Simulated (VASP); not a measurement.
# ZrC (Cmmm) in VASP: relaxation of cell and atoms with PBEsol

Aim: the relaxation of cell and atoms of ZrC with PBEsol.

Program: VASP 6.6.1. These are calculated values, not measurements. Logs are shortened: lines on timing, memory, paths and dates and some standing lists are left out, and cuts for length are marked.

## (1) The cell of the first run

Symmetry: Cmmm, No. 65, orthorhombic system. Conventional cell: a = 3.420 Å, b = 3.935 Å, c = 3.599 Å, α = 90.00°, β = 90.00°, γ = 90.00°. Zr (site symmetry mmm) has 8 C at 2.48 to 2.67 Å and 8 Zr at 2.61 to 3.60 Å within 3.6 Å. C (site symmetry mmm) has 8 Zr at 2.48 to 2.67 Å and 8 C at 2.61 to 3.60 Å within 3.6 Å.

## (2) Relaxation of cell and atoms, PBEsol

Contents of INCAR:

```
SYSTEM = ZrC
PREC = Accurate
ENCUT = 600
EDIFF = 1E-7
ISMEAR = 0
SIGMA = 0.1
LREAL = .FALSE.
LASPH = .TRUE.
NELM = 120
ALGO = Normal
ISIF = 3
LWAVE = .FALSE.
LCHARG = .FALSE.
GGA = PS
IBRION = 2
NSW = 80
EDIFFG = -0.01
GGA_COMPAT = .FALSE.
NELMIN = 4
```

Contents of KPOINTS:

```
regular mesh
0
G
  10 6 10
  0 0 0
```

Contents of POSCAR:

```
ZrC
1.0
    3.4201658681      0.0000000000      0.0000000000
    0.0000000000      7.1984029041      0.0000000000
    0.0000000000      0.0000000000      3.9350787889
Zr C
4 4
Direct
    0.0000000000      0.5000000000      0.0507574436
    0.5000000000      0.5000000000      0.5507434951
    0.5000000000      0.0000000000      0.5507465107
    0.0000000000      0.0000000000      0.0507528495
    0.0000000000      0.7499993708      0.5507483869
    0.0000000000      0.2500006292      0.5507483869
    0.5000000000      0.2499997024      0.0507514638
    0.5000000000      0.7500002976      0.0507514638
```

Potentials or basis: VASP PAW PBE potentials, release 64 (Zr_sv, C).

On the command line:

```sh
cat potpaw_PBE.64/Zr_sv/POTCAR potpaw_PBE.64/C/POTCAR > POTCAR
mpirun -np 1 vasp_std > vasp.out
```

OUTCAR:

```text
SYSTEM = ZrC
   PREC = Accurate
   ENCUT = 600
   EDIFF = 1E-7
   ISMEAR = 0
   LREAL = .FALSE.
   LASPH = .TRUE.
   NELM = 120
   ISIF = 3
   GGA = PS
   IBRION = 2
   NSW = 80
   EDIFFG = -0.01
   NELMIN = 4

 ion  position               nearest neighbor table
   1  0.000  0.500  0.051-   7 2.48   8 2.48   7 2.48   8 2.48   2 2.61   2 2.61   2 2.61   2 2.61
                             6 2.67   5 2.67   5 2.67   6 2.67   4 3.60   4 3.60
   2  0.500  0.500  0.551-   5 2.48   6 2.48   5 2.48   6 2.48   1 2.61   1 2.61   1 2.61   1 2.61
                             7 2.67   8 2.67   8 2.67   7 2.67   3 3.60   3 3.60
   3  0.500  0.000  0.551-   5 2.48   6 2.48   5 2.48   6 2.48   4 2.61   4 2.61   4 2.61   4 2.61
                             7 2.67   8 2.67   8 2.67   7 2.67   2 3.60   2 3.60
   4  0.000  0.000  0.051-   7 2.48   8 2.48   7 2.48   8 2.48   3 2.61   3 2.61   3 2.61   3 2.61
                             6 2.67   5 2.67   5 2.67   6 2.67   1 3.60   1 3.60
   5  0.000  0.750  0.551-   2 2.48   2 2.48   3 2.48   3 2.48   1 2.67   4 2.67   4 2.67   1 2.67
[... 14 lines left out ...]
 A1 = (  -3.4201658681,   0.0000000000,   0.0000000000)
 A2 = (   0.0000000000,   0.0000000000,   3.9350787889)
 A3 = (   0.0000000000,   7.1984029041,   0.0000000000)

Analysis of symmetry for initial positions (statically):
=====================================================================
 Subroutine PRICEL returns following result:

  LATTYP: Found a simple orthorhombic cell.
 ALAT       =     3.4201658681
 B/A-ratio  =     1.0523470472
 C/A-ratio  =     1.1505520319

  Lattice vectors:

 A1 = (   3.4201658681,   0.0000000000,   0.0000000000)
 A2 = (   0.0000000000,   3.5992014520,   0.0000180781)
 A3 = (   0.0000000000,   0.0000000000,   3.9350787889)

   2 primitive cells build up your supercell.

 Routine SETGRP: Setting up the symmetry group for a
 simple orthorhombic supercell.

 Subroutine GETGRP returns: Found  8 space group operations
 (whereof  4 operations were pure point group operations)
 out of a pool of  8 trial point group operations.

The static configuration has the point symmetry C_2v.
 The point group associated with its full space group is D_2h.

Analysis of symmetry for dynamics (positions and initial velocities):
=====================================================================
 Subroutine PRICEL returns following result:

  LATTYP: Found a simple orthorhombic cell.
 ALAT       =     3.4201658681
 B/A-ratio  =     1.0523470472
 C/A-ratio  =     1.1505520319

  Lattice vectors:

 A1 = (   3.4201658681,   0.0000000000,   0.0000000000)
 A2 = (   0.0000000000,   3.5992014520,   0.0000180781)
 A3 = (   0.0000000000,   0.0000000000,   3.9350787889)

   2 primitive cells build up your supercell.

 Routine SETGRP: Setting up the symmetry group for a
 simple orthorhombic supercell.

 Subroutine GETGRP returns: Found  8 space group operations
 (whereof  4 operations were pure point group operations)
 out of a pool of  8 trial point group operations.

The dynamic configuration has the point symmetry C_2v.
 The point group associated with its full space group is D_2h.

 Subroutine INISYM returns: Found  8 space group operations
 (whereof  4 operations are pure point group operations),
 and found     2 'primitive' translations

----------------------------------------------------------------------------------------

                                     Primitive cell

  volume of cell :      48.4403

  direct lattice vectors                    reciprocal lattice vectors
     3.420165868  0.000000000  0.000000000     0.292383480  0.000000000  0.000000000
     0.000000000  3.599201452  0.000018078     0.000000000  0.277839408  0.000000000
     0.000000000  0.000000000  3.935078789     0.000000000 -0.000001276  0.254124518

  length of vectors
     3.420165868  3.599201452  3.935078789     0.292383480  0.277839408  0.254124518

  position of ions in fractional coordinates (direct lattice)
     0.000000000  1.000000000  0.050752850
     0.500000000  1.000000000  0.550738901
     0.000000000  0.499998742  0.550741496
     0.500000000  0.499999405  0.050749167

  ion indices of the primitive-cell ions
   primitive index   ion index
                 1           1
                 2           2
                 3           5
                 4           7

----------------------------------------------------------------------------------------

 KPOINTS: regular mesh

Automatic generation of k-mesh.
 Grid dimensions read from file:
 generate k-points for:   10    6   10

 Generating k-lattice:

  Cartesian coordinates                     Fractional coordinates (reciprocal lattice)
     0.029238348  0.000000000  0.000000000     0.100000000  0.000000000  0.000000000
     0.000000000  0.023153284  0.000000000     0.000000000  0.166666667  0.000000000
     0.000000000  0.000000000  0.025412452     0.000000000  0.000000000  0.100000000

  Length of vectors
     0.029238348  0.023153284  0.025412452

  Shift w.r.t. Gamma in fractional coordinates (k-lattice)
     0.000000000  0.000000000  0.000000000

 Subroutine IBZKPT returns following result:
 ===========================================

 Found    144 irreducible k-points:

 Following reciprocal coordinates:
            Coordinates               Weight
  0.000000  0.000000  0.000000      1.000000
  0.100000  0.000000  0.000000      2.000000
  0.200000  0.000000  0.000000      2.000000
  0.300000  0.000000  0.000000      2.000000
  0.400000  0.000000  0.000000      2.000000
  0.500000  0.000000  0.000000      1.000000
[... 16 lines left out ...]
  0.400000  0.500000  0.000000      2.000000
  0.500000  0.500000  0.000000      1.000000
 [... further k-points ...]
   k-points           NKPTS =    144   k-points in BZ     NKDIM =    144   number of bands    NBANDS=     38
   number of dos      NEDOS =    301   number of ions     NIONS =      8
   total plane-waves  NPLWV =  53760
   dimension x,y,z NGX =    28 NGY =   60 NGZ =   32
   dimension x,y,z NGXF=    56 NGYF=  120 NGZF=   64
   ions per type =               4   4
   NGX,Y,Z   is equivalent  to a cutoff of  13.61, 13.86, 13.52 a.u.
   NGXF,Y,Z  is equivalent  to a cutoff of  27.22, 27.71, 27.04 a.u.
 SYSTEM =  ZrC
   PREC   = accura    normal or accurate (medium, high low for compatibility)
   ISTART =      0    job   : 0-new  1-cont  2-samecut
   ICHARG =      2    charge: 1-file 2-atom 10-const
   ISPIN  =      1    spin polarized calculation?
   LNONCOLLINEAR =      F non collinear calculations
   LSORBIT =      F    spin-orbit coupling
   LASPH  =      T    aspherical Exc in radial PAW
   ENCUT  =  600.0 eV  44.10 Ry    6.64 a.u.   6.83 14.38  7.86*2*pi/ulx,y,z
   NELM   =    120;   NELMIN=  4; NELMDL= -5     # of ELM steps
   EDIFF  = 0.1E-06   stopping-criterion for ELM
   LREAL  =      F    real-space projection
   EDIFFG = -.1E-01   stopping-criterion for IOM
   NSW    =     80    number of steps for IOM
   IBRION =      2    ionic relax: 0-MD 1-quasi-New 2-CG
   NFREE  =      1    steps in history (QN), initial steepest desc. (CG)
   ISIF   =      3    stress and relaxation
   ISYM   =      2    0-nonsym 1-usesym 2-fastsym
   POTIM  = 0.5000    time-step for ionic-motion
   TEBEG  =    0.0;   TEEND  =   0.0 temperature during run
   PSTRESS=    0.0 pullay stress
   NELECT =      64.0000    total number of electrons
   NUPDOWN=      -1.0000    fix difference up-down
   EMIN   =  10.00;   EMAX   =-10.00  energy-range for DOS
   EFERMI =   0.00;   METHOD = LEGACY
   ISMEAR =     0;   SIGMA  =   0.10  broadening in eV -4-tet -1-fermi 0-gaus
   EFERMI_NEDOS =   21; number of points for ismear=-14 and -15
   IALGO  =     38    algorithm
   IMIX   =      4    mixing-type and parameters
     AMIX     =   0.40;   BMIX     =  1.00
     AMIX_MAG =   1.60;   BMIX_MAG =  1.00
  volume/ion in A,a.u.               =      12.11        81.72
  Fermi-wavevector in a.u.,A,eV,Ry     =   1.425791  2.694355 27.659016  2.032880
  Thomas-Fermi vector in A             =   2.546137
   LORBIT       =      0    0 simple, 1 ext, 2 COOP (PROOUT), +10 PAW based schemes
   GGA     = PS    functional components
   LHFCALC =     F    Hartree Fock is set to
   AEXX    =    0.0000 exact exchange contribution
   IVDW    =     0    specifies the selected vdW correction
   LEPSILON=     F    determine dielectric tensor
   LRPA    =     F    only Hartree local field effects (RPA)
 conjugate gradient relaxation of ions
 non-spin polarized calculation
 Gauss-broadening in eV      SIGMA  =   0.10
  energy-cutoff  :      600.00
  volume of cell :       96.88
 maximum number of plane-waves:      3268
 NGX is ok and might be reduce to    28

--------------------------------------- Ionic step        1  -------------------------------------------

 number of electron      64.0000000 magnetization

 Free energy of the ion-electron system (eV)
  ---------------------------------------------------
  ext. energy  EPLUGINS =         0.00000000
  ---------------------------------------------------
  free energy    TOTEN  =       -69.27179908 eV

  energy without entropy =      -69.25990728  energy(sigma->0) =      -69.26585318

------------------------ aborting loop because EDIFF is reached ----------------------------------------

  FORCE on cell =-STRESS in cart. coord.  units (eV):
  Direction    XX          YY          ZZ          XY          YZ          ZX
  --------------------------------------------------------------------------------------
  -------------------------------------------------------------------------------------
  Total       11.3753016    -30.7276670     27.1951382      0.0000000      0.0000000      0.0000000
  in kB      188.1207720   -508.1634428    449.7437123      0.0000000      0.0000000      0.0000000
  external PRESSURE =      43.2336805 kB  Pullay stress =       0.0000000 kB
[... 107 lines left out ...]
  FREE ENERGIE OF THE ION-ELECTRON SYSTEM (eV)
  ---------------------------------------------------
  free  energy   TOTEN  =       -74.6369409819 eV

  energy  without entropy=      -74.6290988064  energy(sigma->0) =      -74.63301989

 E-fermi :  10.1587     XC(G=0): -12.4012

 val. band max:       10.1585630924   @ k =   0.1000   0.0000   0.0000
 cond. band min:      10.1653802324   @ k =   0.1000   0.0000   0.2000
 fundamental gap:      0.0068171400
 Fermi energy:        10.1587347671

 k-point     1 :       0.0000    0.0000    0.0000
  band No.  band energies     occupation
      1     -38.2138      2.00000
      2     -38.1129      2.00000
      3     -37.9846      2.00000
      4     -37.8927      2.00000
      5     -17.0669      2.00000
      6     -16.9165      2.00000
[... 973 lines left out ...]
     37      13.9157      0.00000
     38      13.9157      0.00000

 [... further k-points ...]

[... ionic steps 4 to 11 ...]

--------------------------------------- Ionic step       12  -------------------------------------------

 number of electron      64.0000000 magnetization

------------------------ aborting loop because EDIFF is reached ----------------------------------------
[... 79 lines left out ...]
--------------------------------------- Ionic step       14  -------------------------------------------

 number of electron      64.0000000 magnetization

 Free energy of the ion-electron system (eV)
  ---------------------------------------------------
  ext. energy  EPLUGINS =         0.00000000
  ---------------------------------------------------
  free energy    TOTEN  =       -75.23541047 eV

  energy without entropy =      -75.22455775  energy(sigma->0) =      -75.22998411

 E-fermi :   9.8893     XC(G=0): -12.2986

 val. band max:        9.8884652149   @ k =   0.0000   0.5000   0.2000
 cond. band min:       9.8897325832   @ k =   0.0000   0.1667   0.0000
 fundamental gap:      0.0012673683
 Fermi energy:         9.8893480682

 k-point     1 :       0.0000    0.0000    0.0000
  band No.  band energies     occupation
      1     -38.5095      2.00000
      2     -38.4282      2.00000
      3     -38.2882      2.00000
      4     -38.2144      2.00000
      5     -17.3469      2.00000
      6     -17.2205      2.00000
[... 1010 lines left out ...]
  FREE ENERGIE OF THE ION-ELECTRON SYSTEM (eV)
  ---------------------------------------------------
  free  energy   TOTEN  =       -75.2354104701 eV

  energy  without entropy=      -75.2245577536  energy(sigma->0) =      -75.22998411

 reached required accuracy - stopping structural energy minimisation
```

Wall time 2.3 h (1 thread of Oxide Virtual Turin-like, shared host); peak memory 0.56 GiB.

Results:

| Property | Result |
| --- | --- |
| Free energy | -75.2354 eV |
| Relaxed volume | 12.99 Å³/atom |
| Relaxed cell | a = 3.430 Å, b = 6.183 Å, c = 4.901 Å, α = 90.00°, β = 90.00°, γ = 90.00° |
| Space group after relaxing (to 0.1 Å) | Cmmm (No. 65) |
| Energy gained by relaxing | 745.5 meV/atom |
| Ionic steps | 14 |
| Pressure after relaxing | 0.0 GPa |
| Band gap on the k mesh | zero (bands 32 and 33 overlap by 1.12 eV) |

The path:
```
step  energy change (eV)  largest force (eV/Å)  pressure (GPa)  volume (Å³)
   1              0.0000                0.0010            4.32        96.88
   2             -5.2665                0.0009            3.98        98.17
   3             -5.3651                0.0008            2.49        98.34
   4             -5.8847                0.0001            3.29       101.18
   5             -5.9074                0.0003            4.12       101.82
   6             -5.8705                0.0001           -6.70       107.33
   7             -5.9592                0.0002           -0.89       104.19
   8             -5.9592                0.0002           -0.80       104.14
   9             -5.9622                0.0000            0.50       103.62
  10             -5.9634                0.0001            0.04       103.80
  11             -5.9635                0.0000            0.08       103.84
  12             -5.9636                0.0001            0.11       103.87
  13             -5.9636                0.0001           -0.12       104.02
  14             -5.9636                0.0001            0.00       103.95
```

Final structure:
```yaml
crystal:
  lattice:
    - [3.43046, 0.00000, 0.00000]
    - [0.00000, 6.18282, 0.00000]
    - [0.00000, 0.00000, 4.90090]
  atoms:
    - { symbol: Zr, position: [0.00000, 0.50000, 0.05075] }
    - { symbol: Zr, position: [0.50000, 0.50000, 0.55075] }
    - { symbol: Zr, position: [0.50000, 0.00000, 0.55075] }
    - { symbol: Zr, position: [0.00000, 0.00000, 0.05075] }
    - { symbol: C, position: [0.00000, 0.75000, 0.55075] }
    - { symbol: C, position: [0.00000, 0.25000, 0.55075] }
    - { symbol: C, position: [0.50000, 0.25000, 0.05075] }
    - { symbol: C, position: [0.50000, 0.75000, 0.05075] }
```

Caveat: a cell axis changed by over 15 % at a fixed basis, so the end point is rough; the PAW data sets were made with another functional, which shifts forces and pressure a little.
